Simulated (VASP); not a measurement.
# Al in VASP: relaxation of the atoms with PBE

Aim: the relaxation of the atoms of Al with PBE.

All numbers are computed with VASP 6.6.1; they aren't measurements. Logs are shortened: lines on timing, memory, paths and dates and some standing lists are left out, and cuts for length are marked.

### Step 1. The cell of the first run

The cell holds a slab with vacuum, 24 atoms: a = 5.728 Å, b = 8.591 Å, c = 18.075 Å, α = 90.00°, β = 90.00°, γ = 90.00°.

### Step 2. Relaxation of the atoms, PBE

The input, INCAR:

```
ALGO = Normal ; EDIFF = 1E-6
EDIFFG = -0.08 ; ENCUT = 520
GGA = PE ; IBRION = 2
ISIF = 2 ; ISMEAR = -1
LASPH = T ; LCHARG = F
LREAL = Auto ; LWAVE = F
NELM = 60 ; NSW = 45
PREC = Accurate ; SIGMA = 0.05
```

The input, KPOINTS:

```
k-points
0
Gamma
  2 1 1
```

The input, POSCAR:

```
Al
1.0
    5.7275650000      0.0000000000      0.0000000000
    0.0000000000      8.5913470000      0.0000000000
    0.0000000000      0.0000000000     18.0750000000
Al
24
Selective dynamics
Direct
    0.2500000000      0.1666667000      0.0553250000  F F F
    0.7500000000      0.1666667000      0.0553250000  F F F
    0.2500000000      0.5000000000      0.0553250000  F F F
    0.7500000000      0.5000000000      0.0553250000  F F F
    0.2500000000      0.8333333000      0.0553250000  F F F
    0.7500000000      0.8333333000      0.0553250000  F F F
    0.0000000000      0.0000000000      0.1673582000  T T T
    0.5000000000      0.0000000000      0.1673582000  T T T
    0.0000000000      0.3333333000      0.1673582000  T T T
    0.5000000000      0.3333333000      0.1673582000  T T T
    0.0000000000      0.6666667000      0.1673582000  T T T
    0.5000000000      0.6666667000      0.1673582000  T T T
    0.2500000000      0.1666667000      0.2793914000  T T T
    0.7500000000      0.1666667000      0.2793914000  T T T
    0.2500000000      0.5000000000      0.2793914000  T T T
    0.7500000000      0.5000000000      0.2793914000  T T T
    0.2500000000      0.8333333000      0.2793914000  T T T
    0.7500000000      0.8333333000      0.2793914000  T T T
    0.0000000000      0.0000000000      0.3914246000  T T T
    0.5000000000      0.0000000000      0.3914246000  T T T
    0.0000000000      0.3333333000      0.3914246000  T T T
    0.5000000000      0.3333333000      0.3914246000  T T T
    0.0000000000      0.6666667000      0.3914246000  T T T
    0.5000000000      0.6666667000      0.3914246000  T T T
```

Potentials or basis: VASP PAW PBE potentials, release 64 (Al).

The run is started by

```sh
cat potpaw_PBE.64/Al/POTCAR > POTCAR
mpirun -np 1 vasp_std > vasp.out
```

OUTCAR:

```text
EDIFF = 1E-6
   EDIFFG = -0.08
   ENCUT = 520
   GGA = PE
   IBRION = 2
   ISIF = 2
   ISMEAR = -1
   LASPH = T
   LREAL = Auto
   NELM = 60
   NSW = 45
   PREC = Accurate

 ion  position               nearest neighbor table
   1  0.250  0.167  0.055-   3 2.86   9 2.86  10 2.86   2 2.86   2 2.86   8 2.86   7 2.86   5 2.86

   2  0.750  0.167  0.055-   4 2.86   9 2.86  10 2.86   1 2.86   1 2.86   8 2.86   7 2.86   6 2.86

   3  0.250  0.500  0.055-   1 2.86   5 2.86   4 2.86   4 2.86  10 2.86  11 2.86  12 2.86   9 2.86
[... 39 lines left out ...]
  23  0.000  0.667  0.391-  19 2.86  18 2.86  17 2.86  24 2.86  24 2.86  16 2.86  15 2.86  21 2.86

  24  0.500  0.667  0.391-  20 2.86  18 2.86  17 2.86  23 2.86  23 2.86  16 2.86  15 2.86  22 2.86

  LATTYP: Found a simple orthorhombic cell.
 ALAT       =     5.7275650000
 B/A-ratio  =     1.4999999127
 C/A-ratio  =     3.1557913354

  Lattice vectors:

 A1 = (   5.7275650000,   0.0000000000,   0.0000000000)
 A2 = (   0.0000000000,   8.5913470000,   0.0000000000)
 A3 = (   0.0000000000,   0.0000000000,  18.0750000000)

Analysis of symmetry for initial positions (statically):
=====================================================================
 Subroutine PRICEL returns following result:

  LATTYP: Found a simple tetragonal cell.
 ALAT       =     2.8637825000
 C/A-ratio  =     6.3115826708
[... 12 lines left out ...]
 Subroutine GETGRP returns: Found  8 space group operations
 (whereof  4 operations were pure point group operations)
 out of a pool of  8 trial point group operations.

The static configuration has the point symmetry C_2v.
 The point group associated with its full space group is D_2h.

Analysis of symmetry for dynamics (positions and initial velocities):
=====================================================================
 Subroutine PRICEL returns following result:

  LATTYP: Found a simple tetragonal cell.
 ALAT       =     2.8637825000
 C/A-ratio  =     6.3115826708
[... 12 lines left out ...]
 Subroutine GETGRP returns: Found  8 space group operations
 (whereof  4 operations were pure point group operations)
 out of a pool of  8 trial point group operations.

The dynamic configuration has the point symmetry C_2v.
 The point group associated with its full space group is D_2h.

Analysis of constrained symmetry for selective dynamics:
=====================================================================
 Subroutine PRICEL returns following result:

  LATTYP: Found a simple tetragonal cell.
 ALAT       =     2.8637825000
 C/A-ratio  =     6.3115826708
[... 12 lines left out ...]
 Subroutine GETGRP returns: Found  4 space group operations
 (whereof  4 operations were pure point group operations)
 out of a pool of  8 trial point group operations.

The constrained configuration has the point symmetry C_2v.

 Subroutine INISYM returns: Found  4 space group operations
 (whereof  4 operations are pure point group operations),
 and found     6 'primitive' translations

----------------------------------------------------------------------------------------

                                     Primitive cell

  volume of cell :     148.2376

  direct lattice vectors                    reciprocal lattice vectors
     2.863782500  0.000000000  0.000000000     0.349188530  0.000000000  0.000000000
     0.000000000  2.863782047  0.000000000     0.000000000  0.349188585  0.000000000
     0.000000000  0.000000000 18.075000000     0.000000000  0.000000000  0.055325035

  length of vectors
     2.863782500  2.863782047 18.075000000     0.349188530  0.349188585  0.055325035

  position of ions in fractional coordinates (direct lattice)
     0.500000000  0.500000150  0.055325000
     0.000000000  0.000000000  0.167358200
     0.500000000  0.500000150  0.279391400
     0.000000000  0.000000000  0.391424600

  ion indices of the primitive-cell ions
   primitive index   ion index
                 1           1
                 2           9
                 3          13
                 4          21

----------------------------------------------------------------------------------------

 KPOINTS: k-points

Automatic generation of k-mesh.
 Grid dimensions read from file:
 generate k-points for:    2    1    1

 Generating k-lattice:

  Cartesian coordinates                     Fractional coordinates (reciprocal lattice)
     0.087297132  0.000000000  0.000000000     0.500000000  0.000000000  0.000000000
     0.000000000  0.116396183  0.000000000     0.000000000  1.000000000  0.000000000
     0.000000000  0.000000000  0.055325035     0.000000000  0.000000000  1.000000000

  Length of vectors
     0.087297132  0.116396183  0.055325035

  Shift w.r.t. Gamma in fractional coordinates (k-lattice)
     0.000000000  0.000000000  0.000000000

 Subroutine IBZKPT returns following result:
 ===========================================

 Found      2 irreducible k-points:

 Following reciprocal coordinates:
            Coordinates               Weight
  0.000000  0.000000  0.000000      1.000000
  0.500000  0.000000  0.000000      1.000000
   k-points           NKPTS =      2   k-points in BZ     NKDIM =      2   number of bands    NBANDS=     49
   number of dos      NEDOS =    301   number of ions     NIONS =     24
   total plane-waves  NPLWV = 430080
   dimension x,y,z NGX =    48 NGY =   64 NGZ =  140
   dimension x,y,z NGXF=    96 NGYF=  128 NGZF=  280
   ions per type =              24
   NGX,Y,Z   is equivalent  to a cutoff of  13.93, 12.38, 12.88 a.u.
   NGXF,Y,Z  is equivalent  to a cutoff of  27.86, 24.77, 25.75 a.u.
 SYSTEM =  unknown system
   PREC   = accura    normal or accurate (medium, high low for compatibility)
   ISTART =      0    job   : 0-new  1-cont  2-samecut
   ICHARG =      2    charge: 1-file 2-atom 10-const
   ISPIN  =      1    spin polarized calculation?
   LNONCOLLINEAR =      F non collinear calculations
   LSORBIT =      F    spin-orbit coupling
   LASPH  =      T    aspherical Exc in radial PAW
   ENCUT  =  520.0 eV  38.22 Ry    6.18 a.u.  10.65 15.97 33.61*2*pi/ulx,y,z
   NELM   =     60;   NELMIN=  2; NELMDL= -5     # of ELM steps
   EDIFF  = 0.1E-05   stopping-criterion for ELM
   LREAL  =      T    real-space projection
   EDIFFG = -.8E-01   stopping-criterion for IOM
   NSW    =     45    number of steps for IOM
   IBRION =      2    ionic relax: 0-MD 1-quasi-New 2-CG
   NFREE  =      1    steps in history (QN), initial steepest desc. (CG)
   ISIF   =      2    stress and relaxation
   ISYM   =      2    0-nonsym 1-usesym 2-fastsym
   POTIM  = 0.5000    time-step for ionic-motion
   TEBEG  =    0.0;   TEEND  =   0.0 temperature during run
   PSTRESS=    0.0 pullay stress
   NELECT =      72.0000    total number of electrons
   NUPDOWN=      -1.0000    fix difference up-down
   EMIN   =  10.00;   EMAX   =-10.00  energy-range for DOS
   EFERMI =   0.00;   METHOD = LEGACY
   ISMEAR =    -1;   SIGMA  =   0.05  broadening in eV -4-tet -1-fermi 0-gaus
   EFERMI_NEDOS =   21; number of points for ismear=-14 and -15
   IALGO  =     38    algorithm
   IMIX   =      4    mixing-type and parameters
     AMIX     =   0.40;   BMIX     =  1.00
     AMIX_MAG =   1.60;   BMIX_MAG =  1.00
  volume/ion in A,a.u.               =      37.06       250.09
  Fermi-wavevector in a.u.,A,eV,Ry     =   0.708189  1.338283  6.823751  0.501532
  Thomas-Fermi vector in A             =   1.794438
   LORBIT       =      0    0 simple, 1 ext, 2 COOP (PROOUT), +10 PAW based schemes
   GGA     = PE    functional components
   LHFCALC =     F    Hartree Fock is set to
   AEXX    =    0.0000 exact exchange contribution
   IVDW    =     0    specifies the selected vdW correction
   LEPSILON=     F    determine dielectric tensor
   LRPA    =     F    only Hartree local field effects (RPA)
 conjugate gradient relaxation of ions
 non-spin polarized calculation
  energy-cutoff  :      520.00
  volume of cell :      889.43
 maximum number of plane-waves:     23949
 NGX is ok and might be reduce to    48

--------------------------------------- Ionic step        1  -------------------------------------------

 number of electron      72.0000000 magnetization

 Free energy of the ion-electron system (eV)
  ---------------------------------------------------
  ext. energy  EPLUGINS =         0.00000000
  ---------------------------------------------------
  free energy    TOTEN  =       -83.23320709 eV

  energy without entropy =      -83.14269577  energy(sigma->0) =      -83.18795143

------------------------ aborting loop because EDIFF is reached ----------------------------------------

  FORCE on cell =-STRESS in cart. coord.  units (eV):
  Direction    XX          YY          ZZ          XY          YZ          ZX
  --------------------------------------------------------------------------------------
  -------------------------------------------------------------------------------------
  Total      -29.7258620     17.7589403     -5.5469594      0.0000000      0.0000000      0.0000000
  in kB      -53.5470373     31.9902797     -9.9920817      0.0000000      0.0000000      0.0000000
  external PRESSURE =     -10.5162798 kB  Pullay stress =       0.0000000 kB
[... 103 lines left out ...]
--------------------------------------- Ionic step        3  -------------------------------------------

 number of electron      72.0000000 magnetization

 Free energy of the ion-electron system (eV)
  ---------------------------------------------------
  ext. energy  EPLUGINS =         0.00000000
  ---------------------------------------------------
  free energy    TOTEN  =       -83.27467429 eV

  energy without entropy =      -83.18328169  energy(sigma->0) =      -83.22897799

 E-fermi :   1.1985     XC(G=0):  -5.6164

 val. band max:        0.6995539163   @ k =   0.5000   0.0000   0.0000
 cond. band min:       1.2105038041   @ k =   0.0000   0.0000   0.0000
 fundamental gap:      0.5109498878
 Fermi energy:         1.1984762930

 k-point     1 :       0.0000    0.0000    0.0000
  band No.  band energies     occupation
      1      -9.2836      2.00000
      2      -7.9714      2.00000
      3      -7.2972      2.00000
      4      -7.2972      2.00000
      5      -6.0011      2.00000
      6      -6.0011      2.00000
[... 40 lines left out ...]
     47       3.1877      0.00000
     48       3.1922      0.00000

 k-point     2 :       0.5000    0.0000    0.0000
  band No.  band energies     occupation
      1      -8.1629      2.00000
      2      -8.1629      2.00000
      3      -6.8596      2.00000
      4      -6.8596      2.00000
      5      -6.1924      2.00000
      6      -6.1924      2.00000
[... 40 lines left out ...]
     47       2.8338      0.00000
     48       2.8338      0.00000
 [bands above 48 left out]

------------------------ aborting loop because EDIFF is reached ----------------------------------------

  FORCE on cell =-STRESS in cart. coord.  units (eV):
  Direction    XX          YY          ZZ          XY          YZ          ZX
  --------------------------------------------------------------------------------------
  -------------------------------------------------------------------------------------
  Total      -29.5867707     17.3179051     -3.8651454      0.0000000      0.0000000      0.0000000
  in kB      -53.2964836     31.1958157     -6.9625259      0.0000000      0.0000000      0.0000000
  external PRESSURE =      -9.6877313 kB  Pullay stress =       0.0000000 kB
[... 39 lines left out ...]
  FREE ENERGIE OF THE ION-ELECTRON SYSTEM (eV)
  ---------------------------------------------------
  free  energy   TOTEN  =       -83.2746742943 eV

  energy  without entropy=      -83.1832816944  energy(sigma->0) =      -83.22897799

 reached required accuracy - stopping structural energy minimisation
```

Run time: 7.1 min. Hardware: 1 thread of Intel Xeon (Emerald Rapids), shared host; peak memory 0.89 GiB.

Results:

- Free energy: -83.2747 eV
- Energy gained by relaxing: 1.7 meV/atom
- Ionic steps: 3
- Band gap on the k mesh: zero (filled and empty bands touch)

The path:
| step | energy change (eV) | largest force on free atoms (eV/Å) | pressure (GPa) |
| --- | --- | --- | --- |
| 1 | 0.0000 | 0.2113 | -1.05 |
| 2 | -0.0257 | 0.1548 | -1.02 |
| 3 | -0.0415 | 0.0623 | -0.97 |

Final structure:
```xyz
24
Lattice="5.7276 0.0000 0.0000 0.0000 8.5913 0.0000 0.0000 0.0000 18.0750" Properties=species:S:1:pos:R:3 pbc="T T T"
Al    1.4319    1.4319    1.0000
Al    4.2957    1.4319    1.0000
Al    1.4319    4.2957    1.0000
Al    4.2957    4.2957    1.0000
Al    1.4319    7.1595    1.0000
Al    4.2957    7.1595    1.0000
Al    0.0000    0.0000    3.0035
Al    2.8638    0.0000    3.0035
Al    0.0000    2.8638    3.0035
Al    2.8638    2.8638    3.0035
Al    0.0000    5.7276    3.0035
Al    2.8638    5.7276    3.0035
Al    1.4319    1.4319    5.0717
Al    4.2957    1.4319    5.0717
Al    1.4319    4.2957    5.0717
Al    4.2957    4.2957    5.0717
Al    1.4319    7.1595    5.0717
Al    4.2957    7.1595    5.0717
Al    0.0000    0.0000    7.0496
Al    2.8638    0.0000    7.0496
Al    0.0000    2.8638    7.0496
Al    2.8638    2.8638    7.0496
Al    0.0000    5.7276    7.0496
Al    2.8638    5.7276    7.0496
```

Caveat: the k points lie up to 0.73 Å⁻¹ apart; there is no dipole correction, which matters where the two faces differ.

The gap in the log of VASP goes by the Fermi energy; the results here count the filled bands.